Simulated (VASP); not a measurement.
# Si4H26C5O5 in VASP: a series of runs

Runs on Si4H26C5O5. Level: PBE+D3(BJ). Tasks: single point.

Everything below comes from runs of VASP 6.6.1. Logs are shortened: lines on timing, memory, paths and dates and some standing lists are left out, and cuts for length are marked.

### Step 1. The cell of the first run

The cell holds a disordered packing, 40 atoms: a = 8.763 Å, b = 8.763 Å, c = 8.763 Å, α = 90.00°, β = 90.00°, γ = 90.00°.

### Step 2. Single point, PBE+D3(BJ)

The input, INCAR:

```
PREC = Accurate ; ENCUT = 1000
EDIFF = 1E-6 ; ISMEAR = -1
SIGMA = 0.02 ; LREAL = Auto
LASPH = T ; NELM = 120
ALGO = Normal ; ISIF = 2
LWAVE = F ; LCHARG = F
GGA = PE ; IVDW = 12
NBANDS = 72 ; GGA_COMPAT = F
```

The input, KPOINTS:

```
Automatic mesh
0
Gamma
  1 1 1
```

The input, POSCAR:

```
Si4H26C5O5
1.0
    8.7633810000      0.0000000000      0.0000000000
    0.0000000000      8.7633810000      0.0000000000
    0.0000000000      0.0000000000      8.7633810000
Si H O C
4 26 5 5
Direct
    0.5128842395      0.5495824043      0.3285261704
    0.6596883098      0.2851296777      0.7126701441
    0.9665447617      0.6461775427      0.0440925711
    0.8550923439      0.2112540810      0.2617026465
    0.6687373287      0.5090386918      0.3875102543
    0.4305415912      0.4077535828      0.3340491529
    0.4320364480      0.6808102946      0.4053572474
    0.5366878377      0.5976802789      0.1645940077
    0.7846058502      0.3937863708      0.6637849022
    0.5593160904      0.3767267451      0.8248642847
    0.5570566885      0.1963853905      0.6087376550
    0.7321146941      0.1619238054      0.7904483441
    1.0166738157      0.5531084407     -0.0826963931
    0.8467051701      0.5848085345      0.1354500050
    1.0960153393      0.6828985297      0.1436431898
    0.8852405253      0.7813765030     -0.0235753758
    0.8224679493      0.3485070431      0.1511174740
    0.9958142867      0.2020681287      0.3441365838
    0.7326738390      0.1908966414      0.3736229202
    0.8404632869      0.0580255497      0.1660774534
   -0.0301139480      0.7126473218      0.5308681661
   -0.0821144259      0.5372013382      0.6333628539
    0.5354097922      0.7464242397      0.6932712386
    0.3968901957      0.7769718103      0.8522737971
    0.2348636902      0.0724492065      0.4255549314
    0.1785612197     -0.1367508728      0.4126717759
    0.4124093201      0.1272225868      0.2307328644
    0.5525835291      0.1078807369      0.0676108913
    0.2802000735      0.4248816752      0.8288581770
    0.2284734625      0.2281425400      0.7723046619
    0.1499078951      0.5745499368      0.5896468498
    0.4714732818      0.9635322257      0.7439594376
    0.0958534155     -0.0070748950      0.5905939728
    0.4920931773     -0.0906841777      0.1690443449
    0.3194200960      0.2608468124      0.9872901794
    0.0128945666      0.6086577772      0.5896126164
    0.4724318160      0.8288809992      0.7622172310
    0.1776483300     -0.0250588215      0.4715873930
    0.4878140069      0.0471507515      0.1608169267
    0.2801430179      0.3043802386      0.8613114048
```

Potentials or basis: VASP PAW PBE potentials, release 64 (Si, H_h, O_h, C_h).

Launch:

```sh
$ cat potpaw_PBE.64/Si/POTCAR potpaw_PBE.64/H_h/POTCAR potpaw_PBE.64/O_h/POTCAR potpaw_PBE.64/C_h/POTCAR > POTCAR
$ mpirun -np 1 vasp_gam > vasp.out
```

OUTCAR:

```text
PREC = Accurate
   ENCUT = 1000
   EDIFF = 1E-6
   ISMEAR = -1
   LREAL = Auto
   LASPH = T
   NELM = 120
   ISIF = 2
   GGA = PE
   IVDW = 12
 IVDW          = 12

 ion  position               nearest neighbor table
   1  0.513  0.550  0.329-   6 1.44   5 1.50   7 1.51   8 1.51
   2  0.660  0.285  0.713-  12 1.43  11 1.50   9 1.51  10 1.54
   3  0.967  0.646  0.044-  14 1.43  13 1.45  15 1.47  16 1.50
   4  0.855  0.211  0.262-  18 1.43  19 1.46  17 1.57  20 1.59
   5  0.669  0.509  0.388-   1 1.50
   6  0.431  0.408  0.334-   1 1.44
   7  0.432  0.681  0.405-   1 1.51
   8  0.537  0.598  0.165-   1 1.51
   9  0.785  0.394  0.664-   2 1.51
  10  0.559  0.377  0.825-   2 1.54
[... 23 lines left out ...]
  34  0.492  0.909  0.169-  39 1.21
  35  0.319  0.261  0.987-  40 1.22
  36  0.013  0.609  0.590-  22 1.11  21 1.11  31 1.24
  37  0.472  0.829  0.762-  23 1.09  24 1.13  32 1.19
  38  0.178  0.975  0.472-  25 1.07  26 1.11  33 1.28
  39  0.488  0.047  0.161-  28 1.13  27 1.14  34 1.21
  40  0.280  0.304  0.861-  29 1.09  30 1.12  35 1.22

  LATTYP: Found a simple cubic cell.
 ALAT       =     8.7633810000

  Lattice vectors:

 A1 = (   8.7633810000,   0.0000000000,   0.0000000000)
 A2 = (   0.0000000000,   8.7633810000,   0.0000000000)
 A3 = (   0.0000000000,   0.0000000000,   8.7633810000)

Analysis of symmetry for initial positions (statically):
=====================================================================
 Subroutine PRICEL returns:
 Original cell was already a primitive cell.

 Routine SETGRP: Setting up the symmetry group for a
 simple cubic supercell.

 Subroutine GETGRP returns: Found  1 space group operations
 (whereof  1 operations were pure point group operations)
 out of a pool of 48 trial point group operations.

The static configuration has the point symmetry C_1 .

Analysis of symmetry for dynamics (positions and initial velocities):
=====================================================================
 Subroutine PRICEL returns:
 Original cell was already a primitive cell.

 Routine SETGRP: Setting up the symmetry group for a
 simple cubic supercell.

 Subroutine GETGRP returns: Found  1 space group operations
 (whereof  1 operations were pure point group operations)
 out of a pool of 48 trial point group operations.

The dynamic configuration has the point symmetry C_1 .

 Subroutine INISYM returns: Found  1 space group operations
 (whereof  1 operations are pure point group operations),
 and found     1 'primitive' translations

----------------------------------------------------------------------------------------

                                     Primitive cell

  volume of cell :     673.0000

  direct lattice vectors                    reciprocal lattice vectors
     8.763381000  0.000000000  0.000000000     0.114111209  0.000000000  0.000000000
     0.000000000  8.763381000  0.000000000     0.000000000  0.114111209  0.000000000
     0.000000000  0.000000000  8.763381000     0.000000000  0.000000000  0.114111209

  length of vectors
     8.763381000  8.763381000  8.763381000     0.114111209  0.114111209  0.114111209

  position of ions in fractional coordinates (direct lattice)
     0.512884239  0.549582404  0.328526170
     0.659688310  0.285129678  0.712670144
     0.966544762  0.646177543  0.044092571
     0.855092344  0.211254081  0.261702646
     0.668737329  0.509038692  0.387510254
     0.430541591  0.407753583  0.334049153
[... 32 lines left out ...]
     0.487814007  0.047150751  0.160816927
     0.280143018  0.304380239  0.861311405

  ion indices of the primitive-cell ions
   primitive index   ion index
                 1           1
                 2           2
                 3           3
                 4           4
                 5           5
                 6           6
[... 32 lines left out ...]
                39          39
                40          40

----------------------------------------------------------------------------------------

 KPOINTS: Automatic mesh

Automatic generation of k-mesh.
 Grid dimensions read from file:
 generate k-points for:    1    1    1

 Generating k-lattice:

  Cartesian coordinates                     Fractional coordinates (reciprocal lattice)
     0.114111209  0.000000000  0.000000000     1.000000000  0.000000000  0.000000000
     0.000000000  0.114111209  0.000000000     0.000000000  1.000000000  0.000000000
     0.000000000  0.000000000  0.114111209     0.000000000  0.000000000  1.000000000

  Length of vectors
     0.114111209  0.114111209  0.114111209

  Shift w.r.t. Gamma in fractional coordinates (k-lattice)
     0.000000000  0.000000000  0.000000000

 Subroutine IBZKPT returns following result:
 ===========================================

 Found      1 irreducible k-points:

 Following reciprocal coordinates:
            Coordinates               Weight
  0.000000  0.000000  0.000000      1.000000
   k-points           NKPTS =      1   k-points in BZ     NKDIM =      1   number of bands    NBANDS=     72
   number of dos      NEDOS =    301   number of ions     NIONS =     40
   total plane-waves  NPLWV = 729000
   dimension x,y,z NGX =    90 NGY =   90 NGZ =   90
   dimension x,y,z NGXF=   180 NGYF=  180 NGZF=  180
   ions per type =               4  26   5   5
   NGX,Y,Z   is equivalent  to a cutoff of  17.07, 17.07, 17.07 a.u.
   NGXF,Y,Z  is equivalent  to a cutoff of  34.15, 34.15, 34.15 a.u.
 SYSTEM =  unknown system
   PREC   = accura    normal or accurate (medium, high low for compatibility)
   ISTART =      0    job   : 0-new  1-cont  2-samecut
   ICHARG =      2    charge: 1-file 2-atom 10-const
   ISPIN  =      1    spin polarized calculation?
   LNONCOLLINEAR =      F non collinear calculations
   LSORBIT =      F    spin-orbit coupling
   LASPH  =      T    aspherical Exc in radial PAW
   ENCUT  = 1000.0 eV  73.50 Ry    8.57 a.u.  22.60 22.60 22.60*2*pi/ulx,y,z
   NELM   =    120;   NELMIN=  2; NELMDL= -5     # of ELM steps
   EDIFF  = 0.1E-05   stopping-criterion for ELM
   LREAL  =      T    real-space projection
   EDIFFG = 0.1E-04   stopping-criterion for IOM
   NSW    =      0    number of steps for IOM
[... 5 lines left out ...]
   TEBEG  =    0.0;   TEEND  =   0.0 temperature during run
   PSTRESS=    0.0 pullay stress
   NELECT =      92.0000    total number of electrons
   NUPDOWN=      -1.0000    fix difference up-down
   EMIN   =  10.00;   EMAX   =-10.00  energy-range for DOS
   EFERMI =   0.00;   METHOD = LEGACY
   ISMEAR =    -1;   SIGMA  =   0.02  broadening in eV -4-tet -1-fermi 0-gaus
   EFERMI_NEDOS =   21; number of points for ismear=-14 and -15
   IALGO  =     38    algorithm
   IMIX   =      4    mixing-type and parameters
     AMIX     =   0.40;   BMIX     =  1.00
     AMIX_MAG =   1.60;   BMIX_MAG =  1.00
  volume/ion in A,a.u.               =      16.83       113.54
  Fermi-wavevector in a.u.,A,eV,Ry     =   0.843333  1.593668  9.676606  0.711210
  Thomas-Fermi vector in A             =   1.958184
   LORBIT       =      0    0 simple, 1 ext, 2 COOP (PROOUT), +10 PAW based schemes
   GGA     = PE    functional components
   LHFCALC =     F    Hartree Fock is set to
   AEXX    =    0.0000 exact exchange contribution
   IVDW    =    12    specifies the selected vdW correction
   LEPSILON=     F    determine dielectric tensor
   LRPA    =     F    only Hartree local field effects (RPA)
 non-spin polarized calculation
  energy-cutoff  :     1000.00
  volume of cell :      673.00
 maximum number of plane-waves:     24245
 NGX is ok and might be reduce to    90
   NGX = 45   NGY = 45   NGZ = 45

 number of electron      92.0000000 magnetization

 Free energy of the ion-electron system (eV)
  ---------------------------------------------------
  ext. energy  EPLUGINS =         0.00000000
  ---------------------------------------------------
  free energy    TOTEN  =      -186.14806620 eV

  energy without entropy =     -186.14806620  energy(sigma->0) =     -186.14806620

 E-fermi :  -2.4296     XC(G=0):  -5.7292

 val. band max:       -2.9562354383   @ k =   0.0000   0.0000   0.0000
 cond. band min:      -0.1108896746   @ k =   0.0000   0.0000   0.0000
 fundamental gap:      2.8453457638
 Fermi energy:        -2.4296280315

 k-point     1 :       0.0000    0.0000    0.0000
  band No.  band energies     occupation
      1     -23.8832      2.00000
      2     -23.4698      2.00000
      3     -23.4096      2.00000
      4     -23.3793      2.00000
      5     -22.8234      2.00000
      6     -13.0143      2.00000
[... 50 lines left out ...]
     57       2.6695      0.00000
     58       2.7567      0.00000
 [bands above 58 left out]

------------------------ aborting loop because EDIFF is reached ----------------------------------------

 Edisp (eV)   -1.48593

 E8    (eV) :    -0.3857

  FORCE on cell =-STRESS in cart. coord.  units (eV):
  Direction    XX          YY          ZZ          XY          YZ          ZX
  --------------------------------------------------------------------------------------
  -------------------------------------------------------------------------------------
  Total      -2.00559     2.26997    -3.20926     3.70409    -3.41717     1.00254
  in kB      -4.77462     5.40401    -7.64012     8.81813    -8.13508     2.38671
  external pressure =       -2.34 kB  Pullay stress =        0.00 kB

 VOLUME and BASIS-vectors are now :
 -----------------------------------------------------------------------------
  energy-cutoff  :     1000.00
  volume of cell :      673.00
      direct lattice vectors                 reciprocal lattice vectors
     8.763381000  0.000000000  0.000000000     0.114111209  0.000000000  0.000000000
     0.000000000  8.763381000  0.000000000     0.000000000  0.114111209  0.000000000
     0.000000000  0.000000000  8.763381000     0.000000000  0.000000000  0.114111209

 POSITION                                       TOTAL-FORCE (eV/Angst)
 -----------------------------------------------------------------------------------
      4.49460      4.81620      2.87900         0.624197      1.027235     -0.750638
      5.78110      2.49870      6.24540        -0.892128      0.820812      0.384629
      8.47020      5.66270      0.38640        -0.252739      1.374476     -0.410635
      7.49350      1.85130      2.29340        -1.318680     -0.996891     -2.144416
      5.86040      4.46090      3.39590        -0.119520      0.329324      0.243175
      3.77300      3.57330      2.92740        -0.707502     -0.784003      0.098396
[... 32 lines left out ...]
      4.27490      0.41320      1.40930        -0.182863      0.614227     -0.877359
      2.45500      2.66740      7.54800        -0.620489     -0.568101      0.314789
 -----------------------------------------------------------------------------------
    total drift:                               -0.003360      0.019310      0.010229

  FREE ENERGIE OF THE ION-ELECTRON SYSTEM (eV)
  ---------------------------------------------------
  free  energy   TOTEN  =      -187.6339980524 eV

  energy  without entropy=     -187.6339980524  energy(sigma->0) =     -187.63399805
```

Wall time 2.5 min (1 thread of Intel Xeon 6975P-C (Granite Rapids), shared host); peak memory 1.2 GiB.

What came out:

| Quantity | Value |
| --- | --- |
| Free energy | -187.6340 eV |
| Pressure | -0.2 GPa |
| Largest force | 4.838 eV/Å |
| Band gap on the k mesh | 2.85 eV |
| Dispersion energy per atom | -0.037 eV |

Forces in eV/Å, atoms in the order of the input:
```
Si   0.624  1.027 -0.751
Si  -0.892  0.821  0.385
Si  -0.253  1.374 -0.411
Si  -1.319 -0.997 -2.144
H   -0.120  0.329  0.243
H   -0.708 -0.784  0.098
H    0.273 -0.414  0.124
H   -0.092 -0.211  0.296
H   -0.479 -0.334 -0.341
H    0.531 -0.341 -0.522
H    0.185  0.682 -0.410
H    0.725 -0.793  0.861
H    0.203 -0.689 -0.467
H   -0.737 -0.796  0.667
H    0.385  0.235  0.169
H    0.452  0.099  0.001
H    0.426 -0.925  0.918
H    1.063  0.382  0.363
H   -0.409  0.234  0.339
H    0.276  1.110  0.520
H    0.234  0.235  0.099
H    0.368 -0.300  0.384
H    0.605 -0.262 -0.517
H    0.264 -0.083 -0.058
H    0.847  0.741 -0.577
H    0.289  0.026 -0.057
H    0.433 -0.708 -0.069
H   -0.055 -0.042  0.424
H    0.230  0.636 -0.087
H    0.295 -0.157  0.232
O   -1.912  0.321  0.309
O    0.326  1.487 -0.477
O    2.155 -0.586 -2.920
O   -0.238  0.182  0.482
O   -0.136  0.055 -0.403
C    1.474 -0.092 -0.859
C   -1.277 -1.284  1.128
C   -3.237 -0.229  3.588
C   -0.183  0.614 -0.877
C   -0.620 -0.568  0.315
```

Caveat: the k points lie up to 0.72 Å⁻¹ apart; the atoms stand as in a frame of molecular dynamics.

[end of part 1 of 2]
